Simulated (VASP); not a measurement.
# GaN in VASP: single point with PBEsol+D3(BJ)

Aim: the single point of GaN with PBEsol+D3(BJ).

Everything below comes from runs of VASP 6.6.1. Logs are shortened: lines on timing, memory, paths and dates and some standing lists are left out, and cuts for length are marked.

### Step 1. The cell of the first run

The cell holds a slab with vacuum, 2 atoms: a = 3.124 Å, b = 3.124 Å, c = 21.340 Å, α = 90.00°, β = 90.00°, γ = 120.00°.

### Step 2. Single point, PBEsol+D3(BJ)

File INCAR:

```
  ALGO = Normal
  DIPOL = 0.5 0.5 0.642
  EDIFF = 1E-6
  ENCUT = 520
  GGA = PS
  GGA_COMPAT = False
  IDIPOL = 3
  ISIF = 2
  ISMEAR = 0
  IVDW = 12
  LASPH = True
  LCHARG = False
  LDIPOL = True
  LREAL = False
  LWAVE = False
  NBANDS = 16
  NELM = 120
  NELMDL = -8
  PREC = Accurate
  SIGMA = 0.04
```

File KPOINTS:

```
k-points
0
Gamma
  12 12 1
```

File POSCAR:

```
GaN
1.0
    3.1238467834      0.0000000000      0.0000000000
   -1.5619233917      2.7053306720      0.0000000000
    0.0000000000      0.0000000000     21.3400000000
Ga N
1 1
Direct
    0.3333333333      0.6666666667      0.6411114445
    0.0000000000      0.0000000000      0.6426958136
```

Potentials or basis: VASP PAW PBE potentials, release 64 (Ga_d, N).

Command:

```bash
$ cat potpaw_PBE.64/Ga_d/POTCAR potpaw_PBE.64/N/POTCAR > POTCAR
$ mpirun -np 1 vasp_std > vasp.out
```

OUTCAR:

```text
EDIFF = 1E-6
   ENCUT = 520
   GGA = PS
   ISIF = 2
   ISMEAR = 0
   IVDW = 12
   LASPH = True
   LREAL = False
   NELM = 120
   NELMDL = -8
   PREC = Accurate
 IVDW          = 12

 ion  position               nearest neighbor table
   1  0.333  0.667  0.641-   2 1.80   2 1.80   2 1.80
   2  0.000  0.000  0.643-   1 1.80   1 1.80   1 1.80

  LATTYP: Found a hexagonal cell.
 ALAT       =     3.1238467834
 C/A-ratio  =     6.8313209577

  Lattice vectors:

 A1 = (   3.1238467834,   0.0000000000,   0.0000000000)
 A2 = (  -1.5619233917,   2.7053306720,   0.0000000000)
 A3 = (   0.0000000000,   0.0000000000,  21.3400000000)

Analysis of symmetry for initial positions (statically):
=====================================================================
 Subroutine PRICEL returns:
 Original cell was already a primitive cell.

 Routine SETGRP: Setting up the symmetry group for a
 hexagonal supercell.

 Subroutine GETGRP returns: Found  6 space group operations
 (whereof  6 operations were pure point group operations)
 out of a pool of 24 trial point group operations.

The static configuration has the point symmetry C_3v.

Analysis of symmetry for dynamics (positions and initial velocities):
=====================================================================
 Subroutine PRICEL returns:
 Original cell was already a primitive cell.

 Routine SETGRP: Setting up the symmetry group for a
 hexagonal supercell.

 Subroutine GETGRP returns: Found  6 space group operations
 (whereof  6 operations were pure point group operations)
 out of a pool of 24 trial point group operations.

The dynamic configuration has the point symmetry C_3v.

 Subroutine INISYM returns: Found  6 space group operations
 (whereof  6 operations are pure point group operations),
 and found     1 'primitive' translations

----------------------------------------------------------------------------------------

                                     Primitive cell

  volume of cell :     180.3452

  direct lattice vectors                    reciprocal lattice vectors
     3.123846783  0.000000000  0.000000000     0.320118133  0.184820290  0.000000000
    -1.561923392  2.705330672  0.000000000     0.000000000  0.369640580  0.000000000
     0.000000000  0.000000000 21.340000000     0.000000000  0.000000000  0.046860356

  length of vectors
     3.123846783  3.123846783 21.340000000     0.369640580  0.369640580  0.046860356

  position of ions in fractional coordinates (direct lattice)
     0.333333333  0.666666667  0.641111444
     0.000000000  0.000000000  0.642695814

  ion indices of the primitive-cell ions
   primitive index   ion index
                 1           1
                 2           2

----------------------------------------------------------------------------------------

 KPOINTS: k-points

Automatic generation of k-mesh.
 Grid dimensions read from file:
 generate k-points for:   12   12    1

 Generating k-lattice:

  Cartesian coordinates                     Fractional coordinates (reciprocal lattice)
     0.026676511  0.015401691  0.000000000     0.083333333  0.000000000  0.000000000
     0.000000000  0.030803382  0.000000000     0.000000000  0.083333333  0.000000000
     0.000000000  0.000000000  0.046860356     0.000000000  0.000000000  1.000000000

  Length of vectors
     0.030803382  0.030803382  0.046860356

  Shift w.r.t. Gamma in fractional coordinates (k-lattice)
     0.000000000  0.000000000  0.000000000

 Subroutine IBZKPT returns following result:
 ===========================================

 Found     19 irreducible k-points:

 Following reciprocal coordinates:
            Coordinates               Weight
  0.000000  0.000000  0.000000      1.000000
  0.083333  0.000000  0.000000      6.000000
  0.166667  0.000000  0.000000      6.000000
  0.250000  0.000000  0.000000      6.000000
  0.333333  0.000000  0.000000      6.000000
  0.416667  0.000000  0.000000      6.000000
[... 11 lines left out ...]
  0.333333  0.250000  0.000000     12.000000
  0.333333  0.333333  0.000000      2.000000
   k-points           NKPTS =     19   k-points in BZ     NKDIM =     19   number of bands    NBANDS=     16
   number of dos      NEDOS =    301   number of ions     NIONS =      2
   total plane-waves  NPLWV =  92160
   dimension x,y,z NGX =    24 NGY =   24 NGZ =  160
   dimension x,y,z NGXF=    48 NGYF=   48 NGZF=  320
   ions per type =               1   1
   NGX,Y,Z   is equivalent  to a cutoff of  12.77, 12.77, 12.46 a.u.
   NGXF,Y,Z  is equivalent  to a cutoff of  25.54, 25.54, 24.93 a.u.
 SYSTEM =  unknown system
   PREC   = accura    normal or accurate (medium, high low for compatibility)
   ISTART =      0    job   : 0-new  1-cont  2-samecut
   ICHARG =      2    charge: 1-file 2-atom 10-const
   ISPIN  =      1    spin polarized calculation?
   LNONCOLLINEAR =      F non collinear calculations
   LSORBIT =      F    spin-orbit coupling
   LASPH  =      T    aspherical Exc in radial PAW
   ENCUT  =  520.0 eV  38.22 Ry    6.18 a.u.   5.81  5.81 39.68*2*pi/ulx,y,z
   NELM   =    120;   NELMIN=  2; NELMDL= -8     # of ELM steps
   EDIFF  = 0.1E-05   stopping-criterion for ELM
   LREAL  =      F    real-space projection
[... 7 lines left out ...]
   TEBEG  =    0.0;   TEEND  =   0.0 temperature during run
   PSTRESS=    0.0 pullay stress
   NELECT =      18.0000    total number of electrons
   NUPDOWN=      -1.0000    fix difference up-down
   EMIN   =  10.00;   EMAX   =-10.00  energy-range for DOS
   EFERMI =   0.00;   METHOD = LEGACY
   ISMEAR =     0;   SIGMA  =   0.04  broadening in eV -4-tet -1-fermi 0-gaus
   EFERMI_NEDOS =   21; number of points for ismear=-14 and -15
   IALGO  =     38    algorithm
   IMIX   =      4    mixing-type and parameters
     AMIX     =   0.40;   BMIX     =  1.00
     AMIX_MAG =   1.60;   BMIX_MAG =  1.00
  volume/ion in A,a.u.               =      90.17       608.51
  Fermi-wavevector in a.u.,A,eV,Ry     =   0.759389  1.435037  7.846089  0.576671
  Thomas-Fermi vector in A             =   1.858172
   LORBIT       =      0    0 simple, 1 ext, 2 COOP (PROOUT), +10 PAW based schemes
   GGA     = PS    functional components
   LHFCALC =     F    Hartree Fock is set to
   AEXX    =    0.0000 exact exchange contribution
   IVDW    =    12    specifies the selected vdW correction
   LEPSILON=     F    determine dielectric tensor
   LRPA    =     F    only Hartree local field effects (RPA)
 non-spin polarized calculation
 Gauss-broadening in eV      SIGMA  =   0.04
  energy-cutoff  :      520.00
  volume of cell :      180.35
 maximum number of plane-waves:      4896
 NGX is ok and might be reduce to    24
   NGX = 11   NGY = 11   NGZ = 79

 dipolmoment           0.000000      0.000000     -0.000000 electrons x Angstroem

 number of electron      18.0000009 magnetization

 dipolmoment           0.000000      0.000000      0.009899 electrons x Angstroem

 Free energy of the ion-electron system (eV)
  ---------------------------------------------------
  ext. energy  EPLUGINS =         0.00000000
  ---------------------------------------------------
  free energy    TOTEN  =       -12.21601869 eV

  energy without entropy =      -12.21601869  energy(sigma->0) =      -12.21601869

 E-fermi :  -3.8672     XC(G=0):  -2.1130

 val. band max:       -4.0878421266   @ k =   0.3333   0.3333   0.0000
 cond. band min:      -1.4484128707   @ k =   0.0000   0.0000   0.0000
 fundamental gap:      2.6394292559
 Fermi energy:        -3.8671623062

 k-point     1 :       0.0000    0.0000    0.0000
  band No.  band energies     occupation
      1     -19.6859      2.00000
      2     -17.3554      2.00000
      3     -17.3554      2.00000
      4     -16.9784      2.00000
      5     -16.9784      2.00000
      6     -16.3449      2.00000
[... 8 lines left out ...]
     15       3.0925      0.00000
     16       3.4493      0.00000

 k-point     2 :       0.0833    0.0000    0.0000
  band No.  band energies     occupation
      1     -19.6217      2.00000
      2     -17.3564      2.00000
      3     -17.3305      2.00000
      4     -16.9900      2.00000
      5     -16.9800      2.00000
      6     -16.3123      2.00000
[... 8 lines left out ...]
     15       3.2618      0.00000
     16       3.5243      0.00000

 k-point     3 :       0.1667    0.0000    0.0000
  band No.  band energies     occupation
      1     -19.4493      2.00000
      2     -17.3505      2.00000
      3     -17.2613      2.00000
      4     -17.0212      2.00000
      5     -16.9843      2.00000
      6     -16.2081      2.00000
[... 8 lines left out ...]
     15       3.7166      0.00000
     16       3.7476      0.00000

 k-point     4 :       0.2500    0.0000    0.0000
  band No.  band energies     occupation
      1     -19.2271      2.00000
      2     -17.3191      2.00000
      3     -17.1637      2.00000
      4     -17.0624      2.00000
      5     -16.9901      2.00000
      6     -16.0113      2.00000
[... 8 lines left out ...]
     15       4.0928      0.00000
     16       4.3094      0.00000
[... 229 lines left out ...]
 k-point    17 :       0.2500    0.2500    0.0000
  band No.  band energies     occupation
      1     -18.8487      2.00000
      2     -17.2646      2.00000
      3     -17.1162      2.00000
      4     -17.0293      2.00000
      5     -16.9732      2.00000
      6     -15.1256      2.00000
[... 8 lines left out ...]
     15       5.8159      0.00000
     16       5.8959      0.00000

 k-point    18 :       0.3333    0.2500    0.0000
  band No.  band energies     occupation
      1     -18.7913      2.00000
      2     -17.2429      2.00000
      3     -17.1211      2.00000
      4     -17.0398      2.00000
      5     -16.9607      2.00000
      6     -14.8238      2.00000
[... 8 lines left out ...]
     15       6.7065      0.00000
     16       6.8367      0.00000

 k-point    19 :       0.3333    0.3333    0.0000
  band No.  band energies     occupation
      1     -18.7675      2.00000
      2     -17.2423      2.00000
      3     -17.1179      2.00000
      4     -17.0489      2.00000
      5     -16.9615      2.00000
      6     -14.6957      2.00000
[... 8 lines left out ...]
     15       7.5614      0.00000
     16       7.8939      0.00000

------------------------ aborting loop because EDIFF is reached ----------------------------------------

 vacuum level on the upper side and lower side of the slab       (xc-potential included)         0.009        -0.203

 Edisp (eV)   -0.13614

 E8    (eV) :    -0.0889

  FORCE on cell =-STRESS in cart. coord.  units (eV):
  Direction    XX          YY          ZZ          XY          YZ          ZX
  --------------------------------------------------------------------------------------
  -------------------------------------------------------------------------------------
  Total       1.98069     1.98069    -0.01975    -0.00000     0.00000    -0.00000
  in kB      17.59633    17.59633    -0.17541    -0.00000     0.00000    -0.00000
  external pressure =       11.67 kB  Pullay stress =        0.00 kB

 VOLUME and BASIS-vectors are now :
 -----------------------------------------------------------------------------
  energy-cutoff  :      520.00
  volume of cell :      180.35
      direct lattice vectors                 reciprocal lattice vectors
     3.123846783  0.000000000  0.000000000     0.320118133  0.184820290  0.000000000
    -1.561923392  2.705330672  0.000000000     0.000000000  0.369640580  0.000000000
     0.000000000  0.000000000 21.340000000     0.000000000  0.000000000  0.046860356

 POSITION                                       TOTAL-FORCE (eV/Angst)
 -----------------------------------------------------------------------------------
     -0.00000      1.80355     13.68132        -0.000000      0.000000      0.113970
      0.00000      0.00000     13.71513         0.000000     -0.000000     -0.113970
 -----------------------------------------------------------------------------------
    total drift:                               -0.000004      0.000003     -0.000090

  FREE ENERGIE OF THE ION-ELECTRON SYSTEM (eV)
  ---------------------------------------------------
  free  energy   TOTEN  =       -12.3521604447 eV

  energy  without entropy=      -12.3521604447  energy(sigma->0) =      -12.35216044

 vacuum level on the upper side and lower side of the slab         1.255         1.041
```

It took 1.7 min on 1 thread of Intel Xeon 8481C, shared host; peak memory 0.3 GiB.

What came out:

- Free energy: -12.3522 eV
- Largest force: 0.114 eV/Å
- Band gap on the k mesh: 2.64 eV (least direct gap 2.74 eV)
- Dispersion energy per atom: -0.068 eV

Forces in eV/Å, atoms in the order of the input:
```
Ga   0.000  0.000  0.114
N    0.000  0.000 -0.114
```

Caveat: the PAW data sets were made with another functional, which shifts forces and pressure a little.
